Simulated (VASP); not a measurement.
# Al2HRu2 in VASP: single point with PBE

Aim: the single point of Al2HRu2 with PBE.

Everything below comes from runs of VASP 6.6.1. Logs are shortened: lines on timing, memory, paths and dates and some standing lists are left out, and cuts for length are marked.

### 1 The cell of the first run

The cell holds a slab with vacuum, 5 atoms: a = 2.992 Å, b = 2.992 Å, c = 23.487 Å, α = 90.00°, β = 90.00°, γ = 90.00°.

### 2 Single point, PBE

File INCAR:

```
SYSTEM = Al2HRu2
PREC = Accurate
ENCUT = 400
EDIFF = 1E-6
ISMEAR = -1
SIGMA = 0.1
LREAL = .False.
LASPH = .True.
NELM = 120
ALGO = Normal
ISIF = 2
LWAVE = .False.
LCHARG = .False.
LDIPOL = .True.
IDIPOL = 3
DIPOL = 0.5 0.5 0.492
GGA = PE
NBANDS = 26
GGA_COMPAT = .False.
NELMDL = -8
```

File KPOINTS:

```
regular mesh
0
Gamma
  6 6 1
  0 0 0
```

File POSCAR:

```
Al2HRu2
1.0
    2.9916000000      0.0000000000      0.0000000000
    0.0000000000      2.9916000000      0.0000000000
    0.0000000000      0.0000000000     23.4874000000
Al Ru H
2 2 1
Direct
    0.0000000000      0.0000000000      0.3597673646
    0.0000000000      0.0000000000      0.4871377845
    0.5000000000      0.5000000000      0.4234525746
    0.5000000000      0.5000000000      0.5508229945
    0.5000000000      0.5000000000      0.6402326354
```

Potentials or basis: VASP PAW PBE potentials, release 64 (Al, Ru_pv, H).

On the command line:

```bash
> cat potpaw_PBE.64/Al/POTCAR potpaw_PBE.64/Ru_pv/POTCAR potpaw_PBE.64/H/POTCAR > POTCAR
> mpirun -np 1 vasp_std > vasp.out
```

OUTCAR:

```text
SYSTEM = Al2HRu2
   PREC = Accurate
   ENCUT = 400
   EDIFF = 1E-6
   ISMEAR = -1
   LREAL = .False.
   LASPH = .True.
   NELM = 120
   ISIF = 2
   GGA = PE
   NELMDL = -8

 ion  position               nearest neighbor table
   1  0.000  0.000  0.360-   3 2.59   3 2.59   3 2.59   3 2.59   2 2.99
   2  0.000  0.000  0.487-   3 2.59   3 2.59   3 2.59   3 2.59   4 2.59   4 2.59   4 2.59   4 2.59
                             1 2.99
   3  0.500  0.500  0.423-   2 2.59   2 2.59   2 2.59   2 2.59   1 2.59   1 2.59   1 2.59   1 2.59
                             4 2.99
   4  0.500  0.500  0.551-   5 2.10   2 2.59   2 2.59   2 2.59   2 2.59   3 2.99
   5  0.500  0.500  0.640-   4 2.10

  LATTYP: Found a simple tetragonal cell.
 ALAT       =     2.9916000000
 C/A-ratio  =     7.8511164594

  Lattice vectors:

 A1 = (   2.9916000000,   0.0000000000,   0.0000000000)
 A2 = (   0.0000000000,   2.9916000000,   0.0000000000)
 A3 = (   0.0000000000,   0.0000000000,  23.4874000000)

Analysis of symmetry for initial positions (statically):
=====================================================================
 Subroutine PRICEL returns:
 Original cell was already a primitive cell.

 Routine SETGRP: Setting up the symmetry group for a
 simple tetragonal supercell.

 Subroutine GETGRP returns: Found  8 space group operations
 (whereof  8 operations were pure point group operations)
 out of a pool of 16 trial point group operations.

The static configuration has the point symmetry C_4v.

Analysis of symmetry for dynamics (positions and initial velocities):
=====================================================================
 Subroutine PRICEL returns:
 Original cell was already a primitive cell.

 Routine SETGRP: Setting up the symmetry group for a
 simple tetragonal supercell.

 Subroutine GETGRP returns: Found  8 space group operations
 (whereof  8 operations were pure point group operations)
 out of a pool of 16 trial point group operations.

The dynamic configuration has the point symmetry C_4v.

 Subroutine INISYM returns: Found  8 space group operations
 (whereof  8 operations are pure point group operations),
 and found     1 'primitive' translations

----------------------------------------------------------------------------------------

                                     Primitive cell

[... 87 lines left out ...]
   ISIF   =      2    stress and relaxation
   ISYM   =      2    0-nonsym 1-usesym 2-fastsym
   POTIM  = 0.5000    time-step for ionic-motion
   TEBEG  =    0.0;   TEEND  =   0.0 temperature during run
   PSTRESS=    0.0 pullay stress
   NELECT =      35.0000    total number of electrons
   NUPDOWN=      -1.0000    fix difference up-down
   EMIN   =  10.00;   EMAX   =-10.00  energy-range for DOS
   EFERMI =   0.00;   METHOD = LEGACY
   ISMEAR =    -1;   SIGMA  =   0.10  broadening in eV -4-tet -1-fermi 0-gaus
   EFERMI_NEDOS =   21; number of points for ismear=-14 and -15
   IALGO  =     38    algorithm
   IMIX   =      4    mixing-type and parameters
     AMIX     =   0.40;   BMIX     =  1.00
     AMIX_MAG =   1.60;   BMIX_MAG =  1.00
  volume/ion in A,a.u.               =      42.04       283.71
  Fermi-wavevector in a.u.,A,eV,Ry     =   0.900638  1.701959 11.036345  0.811148
  Thomas-Fermi vector in A             =   2.023620
   LORBIT       =      0    0 simple, 1 ext, 2 COOP (PROOUT), +10 PAW based schemes
   GGA     = PE    functional components
   LHFCALC =     F    Hartree Fock is set to
   AEXX    =    0.0000 exact exchange contribution
   IVDW    =     0    specifies the selected vdW correction
   LEPSILON=     F    determine dielectric tensor
   LRPA    =     F    only Hartree local field effects (RPA)
 non-spin polarized calculation
  energy-cutoff  :      400.00
  volume of cell :      210.20
 maximum number of plane-waves:      3844
 NGX is ok and might be reduce to    20

 dipolmoment           0.000000      0.000000     -0.105487 electrons x Angstroem

 number of electron      34.9999977 magnetization

 dipolmoment           0.000000      0.000000      0.152072 electrons x Angstroem

 Free energy of the ion-electron system (eV)
  ---------------------------------------------------
  ext. energy  EPLUGINS =         0.00000000
  ---------------------------------------------------
  free energy    TOTEN  =       -27.80412813 eV

  energy without entropy =      -27.63274842  energy(sigma->0) =      -27.71843827

 E-fermi :  -0.7911     XC(G=0):  -4.4783

 val. band max:       -0.8077493835   @ k =   0.0000   0.0000   0.0000
 cond. band min:      -0.7524927357   @ k =   0.1667   0.0000   0.0000
 fundamental gap:      0.0552566479
 Fermi energy:        -0.7910627020

 k-point     1 :       0.0000    0.0000    0.0000
  band No.  band energies     occupation
      1     -42.7888      2.00000
      2     -42.6588      2.00000
      3     -42.6358      2.00000
      4     -42.6358      2.00000
      5     -42.5987      2.00000
      6     -42.5987      2.00000
[... 279 lines left out ...]
     25       4.3915      0.00000
     26       4.4405      0.00000

------------------------ aborting loop because EDIFF is reached ----------------------------------------

 vacuum level on the upper side and lower side of the slab       (xc-potential included)         1.348        -1.641

  FORCE on cell =-STRESS in cart. coord.  units (eV):
  Direction    XX          YY          ZZ          XY          YZ          ZX
  --------------------------------------------------------------------------------------
  -------------------------------------------------------------------------------------
  Total       -3.1727730     -3.1727730     -5.7912995      0.0000000      0.0000000      0.0000000
  in kB      -24.1828557    -24.1828557    -44.1412487      0.0000000      0.0000000      0.0000000
  external PRESSURE =     -30.8356534 kB  Pullay stress =       0.0000000 kB

 VOLUME and BASIS-vectors are now :
 -----------------------------------------------------------------------------
  energy-cutoff  :      400.00
  volume of cell :      210.20
      direct lattice vectors                 reciprocal lattice vectors
     2.991600000  0.000000000  0.000000000     0.334269287  0.000000000  0.000000000
     0.000000000  2.991600000  0.000000000     0.000000000  0.334269287  0.000000000
     0.000000000  0.000000000 23.487400000     0.000000000  0.000000000  0.042576019

 POSITION                                       TOTAL-FORCE (eV/Angst)
 -----------------------------------------------------------------------------------
      0.00000      0.00000      8.45000        -0.000000     -0.000000      1.198191
      0.00000      0.00000     11.44160         0.000000     -0.000000      0.154908
      1.49580      1.49580      9.94580         0.000000     -0.000000     -1.576032
      1.49580      1.49580     12.93740         0.000000      0.000000      2.448730
      1.49580      1.49580     15.03740         0.000000     -0.000000     -2.225797
 -----------------------------------------------------------------------------------
    total drift:                               -0.000000     -0.000000      0.000202

  FREE ENERGIE OF THE ION-ELECTRON SYSTEM (eV)
  ---------------------------------------------------
  free  energy   TOTEN  =       -27.8041281257 eV

  energy  without entropy=      -27.6327484209  energy(sigma->0) =      -27.71843827

 vacuum level on the upper side and lower side of the slab         5.579         2.517
```

Run time: 83 s. Hardware: 1 thread of Intel Xeon 8481C, shared host; peak memory 0.26 GiB.

Results:

* Free energy: -27.8041 eV
* Largest force: 2.449 eV/Å
* Band gap on the k mesh: zero (an odd number of electrons rules out a gap without spin polarisation)

Forces on the atoms (eV/Å):
```
Al   0.000  0.000  1.198
Al   0.000  0.000  0.155
Ru   0.000  0.000 -1.576
Ru   0.000  0.000  2.449
H    0.000  0.000 -2.226
```

The gap in the log of VASP goes by the Fermi energy; the results here count the filled bands.